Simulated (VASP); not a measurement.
# Si2Mo in VASP: a series of runs, part 2 of 2

VASP 6.6.1. The steps go on from the part before.

### 4 Single point, PBEsol (13.68 Å³/atom)

This run uses another cell than the first one, of 13.68 Å³/atom.

Contents of INCAR:

```
SYSTEM = Si2Mo
ALGO     = Normal         ! electronic algorithm
EDIFF    = 1E-7           ! SCF threshold, eV
ENCUT    = 520            ! plane-wave cutoff, eV
GGA      = PS             ! functional
ISIF     = 2              ! what is computed and relaxed
ISMEAR   = -1             ! smearing method
LASPH    = .True.         ! aspherical terms in the spheres
LCHARG   = .True.         ! write CHGCAR
LELF     = .True.         ! ELF
LREAL    = .False.        ! projectors in reciprocal space
LVHAR    = .True.       
LWAVE    = .False.        ! write WAVECAR
NBANDS   = 18             ! bands
NELM     = 60             ! most SCF steps
PREC     = Accurate       ! precision mode
SIGMA    = 0.08           ! smearing width, eV
```

Contents of KPOINTS:

```
k-points
0
Gamma
  16 16 16
  0 0 0
```

Contents of POSCAR:

```
Si2Mo
1.0
   -1.6105963353      1.6105963353      3.9565305599
    1.6105963353     -1.6105963353      3.9565305599
    1.6105963353      1.6105963353     -3.9565305599
Si Mo
2 1
Direct
    0.3330000000      0.3330000000      0.0000000000
    0.6670000000      0.6670000000      0.0000000000
    0.0000000000      0.0000000000      0.0000000000
```

Potentials or basis: VASP PAW PBE potentials, release 64 (Si, Mo_sv).

Started as:

```sh
$ cat potpaw_PBE.64/Si/POTCAR potpaw_PBE.64/Mo_sv/POTCAR > POTCAR
$ mpirun -np 1 vasp_std > vasp.out
```

OUTCAR:

```text
SYSTEM = Si2Mo
   EDIFF = 1E-7
   ENCUT = 520
   GGA = PS
   ISIF = 2
   ISMEAR = -1
   LASPH = .True.
   LREAL = .False.
   NELM = 60
   PREC = Accurate

 ion  position               nearest neighbor table
   1  0.333  0.333  0.000-   2 2.63   2 2.63   2 2.63   2 2.63   3 2.63   3 2.63   3 2.63   3 2.63
                             3 2.64   2 2.64
   2  0.667  0.667  0.000-   1 2.63   1 2.63   1 2.63   1 2.63   3 2.63   3 2.63   3 2.63   3 2.63
                             3 2.64   1 2.64
   3  0.000  0.000  0.000-   2 2.63   2 2.63   2 2.63   1 2.63   2 2.63   1 2.63   1 2.63   1 2.63
                             1 2.64   2 2.64

  LATTYP: Found a body centered tetragonal cell.
 ALAT       =     3.2211926706
 C/A-ratio  =     2.4565625000

  Lattice vectors:

 A1 = (  -1.6105963353,   1.6105963353,   3.9565305599)
 A2 = (   1.6105963353,  -1.6105963353,   3.9565305599)
 A3 = (   1.6105963353,   1.6105963353,  -3.9565305599)

Analysis of symmetry for initial positions (statically):
=====================================================================
 Subroutine PRICEL returns:
 Original cell was already a primitive cell.

 Routine SETGRP: Setting up the symmetry group for a
 body centered tetragonal supercell.

 Subroutine GETGRP returns: Found 16 space group operations
 (whereof 16 operations were pure point group operations)
 out of a pool of 16 trial point group operations.

The static configuration has the point symmetry D_4h.

Analysis of symmetry for dynamics (positions and initial velocities):
=====================================================================
 Subroutine PRICEL returns:
 Original cell was already a primitive cell.

 Routine SETGRP: Setting up the symmetry group for a
 body centered tetragonal supercell.

 Subroutine GETGRP returns: Found 16 space group operations
 (whereof 16 operations were pure point group operations)
 out of a pool of 16 trial point group operations.

The dynamic configuration has the point symmetry D_4h.

 Subroutine INISYM returns: Found 16 space group operations
 (whereof 16 operations are pure point group operations),
 and found     1 'primitive' translations

----------------------------------------------------------------------------------------

                                     Primitive cell

  volume of cell :      41.0533

  direct lattice vectors                    reciprocal lattice vectors
    -1.610596335  1.610596335  3.956530560     0.000000000  0.310444019  0.126373345
     1.610596335 -1.610596335  3.956530560     0.310444019  0.000000000  0.126373345
     1.610596335  1.610596335 -3.956530560     0.310444019  0.310444019  0.000000000

  length of vectors
     4.565323119  4.565323119  4.565323119     0.335180118  0.335180118  0.439034143

  position of ions in fractional coordinates (direct lattice)
     0.333000000  0.333000000  0.000000000
     0.667000000  0.667000000  0.000000000
     0.000000000  0.000000000  0.000000000

  ion indices of the primitive-cell ions
   primitive index   ion index
                 1           1
                 2           2
                 3           3

----------------------------------------------------------------------------------------

 KPOINTS: k-points

Automatic generation of k-mesh.
 Grid dimensions read from file:
 generate k-points for:   16   16   16

 Generating k-lattice:

  Cartesian coordinates                     Fractional coordinates (reciprocal lattice)
     0.000000000  0.019402751  0.007898334     0.062500000 -0.000000000  0.000000000
     0.019402751  0.000000000  0.007898334    -0.000000000  0.062500000  0.000000000
     0.019402751  0.019402751  0.000000000     0.000000000  0.000000000  0.062500000

  Length of vectors
     0.020948757  0.020948757  0.027439634

  Shift w.r.t. Gamma in fractional coordinates (k-lattice)
     0.000000000  0.000000000  0.000000000

 Subroutine IBZKPT returns following result:
 ===========================================

 Found    349 irreducible k-points:

 Following reciprocal coordinates:
            Coordinates               Weight
  0.000000  0.000000  0.000000      1.000000
  0.062500  0.000000 -0.000000      8.000000
  0.125000  0.000000 -0.000000      8.000000
  0.187500  0.000000 -0.000000      8.000000
  0.250000  0.000000 -0.000000      8.000000
  0.312500  0.000000  0.000000      8.000000
[... 16 lines left out ...]
 -0.125000  0.062500  0.000000     16.000000
 -0.062500  0.062500  0.000000      4.000000
 [... further k-points ...]
   k-points           NKPTS =    349   k-points in BZ     NKDIM =    349   number of bands    NBANDS=     18
   number of dos      NEDOS =    301   number of ions     NIONS =      3
   total plane-waves  NPLWV =  46656
   dimension x,y,z NGX =    36 NGY =   36 NGZ =   36
   dimension x,y,z NGXF=    72 NGYF=   72 NGZF=   72
   ions per type =               2   1
   NGX,Y,Z   is equivalent  to a cutoff of  13.11, 13.11, 13.11 a.u.
   NGXF,Y,Z  is equivalent  to a cutoff of  26.22, 26.22, 26.22 a.u.
 SYSTEM =  Si2Mo
   PREC   = accura    normal or accurate (medium, high low for compatibility)
   ISTART =      0    job   : 0-new  1-cont  2-samecut
   ICHARG =      2    charge: 1-file 2-atom 10-const
   ISPIN  =      1    spin polarized calculation?
   LNONCOLLINEAR =      F non collinear calculations
   LSORBIT =      F    spin-orbit coupling
   LASPH  =      T    aspherical Exc in radial PAW
   ENCUT  =  520.0 eV  38.22 Ry    6.18 a.u.   8.49  8.49  8.49*2*pi/ulx,y,z
   NELM   =     60;   NELMIN=  2; NELMDL= -5     # of ELM steps
   EDIFF  = 0.1E-06   stopping-criterion for ELM
   LREAL  =      F    real-space projection
   EDIFFG = 0.1E-05   stopping-criterion for IOM
   NSW    =      0    number of steps for IOM
   IBRION =     -1    ionic relax: 0-MD 1-quasi-New 2-CG
   NFREE  =      0    steps in history (QN), initial steepest desc. (CG)
   ISIF   =      2    stress and relaxation
   ISYM   =      2    0-nonsym 1-usesym 2-fastsym
   POTIM  = 0.5000    time-step for ionic-motion
   TEBEG  =    0.0;   TEEND  =   0.0 temperature during run
   PSTRESS=    0.0 pullay stress
   NELECT =      22.0000    total number of electrons
   NUPDOWN=      -1.0000    fix difference up-down
   EMIN   =  10.00;   EMAX   =-10.00  energy-range for DOS
   EFERMI =   0.00;   METHOD = LEGACY
   ISMEAR =    -1;   SIGMA  =   0.08  broadening in eV -4-tet -1-fermi 0-gaus
   EFERMI_NEDOS =   21; number of points for ismear=-14 and -15
   IALGO  =     38    algorithm
   IMIX   =      4    mixing-type and parameters
     AMIX     =   0.40;   BMIX     =  1.00
     AMIX_MAG =   1.60;   BMIX_MAG =  1.00
  volume/ion in A,a.u.               =      13.68        92.35
  Fermi-wavevector in a.u.,A,eV,Ry     =   1.329739  2.512842 24.057901  1.768206
  Thomas-Fermi vector in A             =   2.458879
   LORBIT       =      0    0 simple, 1 ext, 2 COOP (PROOUT), +10 PAW based schemes
   GGA     = PS    functional components
   LHFCALC =     F    Hartree Fock is set to
   AEXX    =    0.0000 exact exchange contribution
   IVDW    =     0    specifies the selected vdW correction
   LEPSILON=     F    determine dielectric tensor
   LRPA    =     F    only Hartree local field effects (RPA)
 non-spin polarized calculation
  energy-cutoff  :      520.00
  volume of cell :       41.05
 maximum number of plane-waves:      1134
 NGX is ok and might be reduce to    36

 number of electron      22.0000000 magnetization

 Free energy of the ion-electron system (eV)
  ---------------------------------------------------
  ext. energy  EPLUGINS =         0.00000000
  ---------------------------------------------------
  free energy    TOTEN  =       -25.05182006 eV

  energy without entropy =      -25.04527794  energy(sigma->0) =      -25.04854900

 E-fermi :  11.8811     XC(G=0): -12.4174

 val. band max:       11.8791447615   @ k =  -0.1250  -0.1250   0.0625
 cond. band min:      11.8952105230   @ k =  -0.1875  -0.1875   0.1250
 fundamental gap:      0.0160657615
 Fermi energy:        11.8811095688

 k-point     1 :       0.0000    0.0000    0.0000
  band No.  band energies     occupation
      1     -48.7745      2.00000
      2     -22.9559      2.00000
      3     -22.8647      2.00000
      4     -22.8647      2.00000
      5      -1.4108      2.00000
      6       5.6608      2.00000
[... 481 lines left out ...]
      5      -1.2918      2.00000
      6       5.7679      2.00000
[... 10 lines left out ...]
     17      17.0940      0.00000
     18      17.3714      0.00000

 [... further k-points ...]

------------------------ aborting loop because EDIFF is reached ----------------------------------------

  FORCE on cell =-STRESS in cart. coord.  units (eV):
  Direction    XX          YY          ZZ          XY          YZ          ZX
  --------------------------------------------------------------------------------------
  -------------------------------------------------------------------------------------
  Total       -1.4860817     -1.4860817     -1.9285428      0.0000000      0.0000000     -0.0000000
  in kB      -57.9969757    -57.9969757    -75.2648045      0.0000000      0.0000000     -0.0000000
  external PRESSURE =     -63.7529186 kB  Pullay stress =       0.0000000 kB

 VOLUME and BASIS-vectors are now :
 -----------------------------------------------------------------------------
  energy-cutoff  :      520.00
  volume of cell :       41.05
      direct lattice vectors                 reciprocal lattice vectors
    -1.610596335  1.610596335  3.956530560     0.000000000  0.310444019  0.126373345
     1.610596335 -1.610596335  3.956530560     0.310444019  0.000000000  0.126373345
     1.610596335  1.610596335 -3.956530560     0.310444019  0.310444019  0.000000000

 POSITION                                       TOTAL-FORCE (eV/Angst)
 -----------------------------------------------------------------------------------
      0.00000      0.00000      2.63505         0.000000      0.000000      0.351117
      0.00000      0.00000      5.27801        -0.000000     -0.000000     -0.351117
      0.00000      0.00000      0.00000         0.000000      0.000000      0.000000
 -----------------------------------------------------------------------------------
    total drift:                                0.000000      0.000000     -0.000000

  FREE ENERGIE OF THE ION-ELECTRON SYSTEM (eV)
  ---------------------------------------------------
  free  energy   TOTEN  =       -25.0518200622 eV

  energy  without entropy=      -25.0452779353  energy(sigma->0) =      -25.04854900
```

Run time: 3.2 min. Hardware: 1 thread of AMD EPYC 9R45 (Zen 5), shared host; peak memory 0.36 GiB.

What came out:

```
Free energy            : -25.0518 eV
Pressure               : -6.4 GPa
Largest force          : 0.351 eV/Å
Band gap on the k mesh : zero (bands 11 and 12 overlap by 1.02 eV)
```

Forces in eV/Å, atoms in the order of the input:
```
Si   0.000  0.000  0.351
Si   0.000  0.000 -0.351
Mo   0.000  0.000  0.000
```

Stress tensor (GPa, compression positive):
```
-5.80  0.00  0.00
 0.00 -5.80  0.00
 0.00  0.00 -7.53
```

Caveat: the cell stands under tension; the PAW data sets were made with another functional, which shifts forces and pressure a little.

### 5 Single point, PBEsol (14.22 Å³/atom)

This run uses another cell than the first one, of 14.22 Å³/atom.

Contents of INCAR:

```
ALGO = Normal
EDIFF = 1E-7
ENCUT = 520
GGA = PS
ISIF = 2
ISMEAR = -1
LASPH = True
LCHARG = True
LELF = True
LREAL = False
LVHAR = True
LWAVE = False
NBANDS = 18
NELM = 80
PREC = Accurate
SIGMA = 0.08
```

Contents of KPOINTS:

```
k-points
0
Gamma
  16 16 16
```

Contents of POSCAR:

```
Si2Mo
1.0
   -1.6313805159      1.6313805159      4.0075881985
    1.6313805159     -1.6313805159      4.0075881985
    1.6313805159      1.6313805159     -4.0075881985
Si Mo
2 1
Direct
    0.3330000000      0.3330000000      0.0000000000
    0.6670000000      0.6670000000      0.0000000000
    0.0000000000      0.0000000000      0.0000000000
```

Started as:

```sh
$ cat potpaw_PBE.64/Si/POTCAR potpaw_PBE.64/Mo_sv/POTCAR > POTCAR
$ mpirun -np 1 vasp_std > vasp.out
```

Wall time 3.3 min (1 thread of AMD EPYC 9R45 (Zen 5), shared host); peak memory 0.37 GiB.

It converged, with:

| Quantity | Value |
| --- | --- |
| Free energy | -24.9526 eV |
| Pressure | -13.2 GPa |
| Largest force | 0.403 eV/Å |
| Band gap on the k mesh | zero (bands 11 and 12 overlap by 0.99 eV) |

Forces on the atoms (eV/Å):
```
Si   0.000  0.000  0.403
Si   0.000  0.000 -0.403
Mo   0.000  0.000  0.000
```

Stress tensor (GPa, compression positive):
```
-12.34   0.00   0.00
  0.00 -12.34   0.00
  0.00   0.00 -14.87
```

Levels at points of the mesh, in eV from the Fermi level:
| k point | band 7 | band 8 | band 9 | band 10 | band 11 | band 12 | band 13 | band 14 | band 15 | band 16 |
| --- | --- | --- | --- | --- | --- | --- | --- | --- | --- | --- |
| (0.00, 0.00, 0.00) | -3.52 | -2.78 | -2.49 | -2.49 | 0.40 | 2.75 | 3.29 | 3.49 | 3.49 | 3.79 |
| (0.50, 0.00, 0.00) | -4.69 | -4.28 | -2.43 | -2.33 | -0.44 | 2.07 | 2.93 | 3.60 | 4.09 | 5.38 |
| (0.50, 0.50, 0.00) | -5.44 | -5.27 | -4.27 | -2.83 | -1.12 | 2.12 | 2.46 | 2.81 | 3.08 | 4.75 |
| (0.50, 0.50, 0.50) | -3.22 | -2.14 | -0.53 | -0.53 | -0.51 | -0.51 | 0.52 | 4.39 | 4.50 | 5.84 |

Caveat: the cell stands under tension; the PAW data sets were made with another functional, which shifts forces and pressure a little.

### 6 Single point, PBEsol (equal xy, yz and zx shear strains of +1 %)

Contents of INCAR:

```
SYSTEM = Si2Mo
PREC = Accurate ; ENCUT = 520
EDIFF = 1E-6 ; ISMEAR = -1
SIGMA = 0.08 ; LREAL = .FALSE.
LASPH = .TRUE. ; NELM = 60
ALGO = Normal ; ISIF = 2
LWAVE = .FALSE. ; LCHARG = .FALSE.
GGA = PS ; NBANDS = 18
```

Contents of KPOINTS:

```
Automatic mesh
0
G
  16 16 16
  0 0 0
```

Contents of POSCAR:

```
Si2Mo
1.0
   -1.5723475000      1.6116525000      3.9305000000
    1.6116525000     -1.5723475000      3.9305000000
    1.5883475000      1.5883475000     -3.9145000000
Si Mo
2 1
Direct
    0.3330000000      0.3330000000      0.0000000000
    0.6670000000      0.6670000000      0.0000000000
    0.0000000000      0.0000000000      0.0000000000
```

Potentials or basis: VASP PAW PBE potentials, release 64 (Si, Mo_sv).

Started as:

```sh
$ cat potpaw_PBE.64/Si/POTCAR potpaw_PBE.64/Mo_sv/POTCAR > POTCAR
$ mpirun -np 1 vasp_std > vasp.out
```

It took 27 min on 1 thread of AMD EPYC (Zen 3), shared host; peak memory 0.78 GiB.

The run converged. Its results:

* Free energy: -25.0665 eV
* Pressure: -2.3 GPa
* Largest force: 0.321 eV/Å
* Band gap on the k mesh: zero (bands 11 and 12 overlap by 1.02 eV)

Forces in eV/Å, atoms in the order of the input:
```
Si   0.007  0.007  0.321
Si  -0.007 -0.007 -0.321
Mo   0.000  0.000  0.000
```

Stress tensor (GPa, compression positive):
```
-1.86 -1.88 -1.97
-1.88 -1.86 -1.97
-1.97 -1.97 -3.11
```

Levels at points of the mesh, in eV from the Fermi level:
```
           k point  band 8  band 9  band 10  band 11  band 12  band 13  band 14  band 15
(0.00, 0.00, 0.00)   -3.06   -2.70    -2.58     0.43     3.07     3.08     3.66     3.68
(0.50, 0.00, 0.00)   -4.40   -2.68    -2.49    -0.52     2.28     2.99     4.09     4.17
(0.50, 0.50, 0.00)   -5.34   -4.44    -3.07    -1.18     2.32     2.70     3.08     3.27
(0.00, 0.00, 0.50)   -5.15   -4.54    -3.05    -1.07     2.32     2.72     2.96     3.28
(0.50, 0.00, 0.50)   -4.51   -2.58    -2.49    -0.50     2.25     3.07     4.00     4.37
(0.50, 0.50, 0.50)   -2.30   -0.63    -0.55    -0.53    -0.46     0.56     4.64     5.17
```

Caveat: the cell differs from its parent crystal (equal xy, yz and zx shear strains of +1 %); the PAW data sets were made with another functional, which shifts forces and pressure a little.

### 7 Summary

| cell | gap on the mesh (eV) | pressure (GPa) | largest force (eV/Å) |
| --- | --- | --- | --- |
| a = 4.474 Å, angles 138.7, 138.7, 59.9°, 3 atoms | none | 7.1 | 0.26 |
| a = 4.520 Å, angles 138.7, 138.7, 59.9°, 3 atoms | none | -0.2 | 0.31 |
| a = 4.565 Å, angles 138.7, 138.7, 59.9°, 3 atoms | none | -6.4 | 0.35 |
| a = 4.624 Å, angles 138.7, 138.7, 59.9°, 3 atoms | none | -13.2 | 0.40 |
| a = 4.530, b = 4.530, c = 4.513 Å, angles 138.6, 138.6, 59.6°, 3 atoms | none | -2.3 | 0.32 |

Alike in all rows: task single point; level PBEsol; potentials or basis VASP PAW PBE potentials, release 64 (Si, Mo_sv); no spin polarisation; k mesh 16 × 16 × 16; cutoff (eV) 520; smearing fermi-dirac 0.08 eV.

Caveats: the PAW data sets were made with another functional, which shifts forces and pressure a little; the cell stands under tension (at least some runs); the cell stands under pressure (at least some runs).

Absolute energies hang on the potentials; compare differences alone.
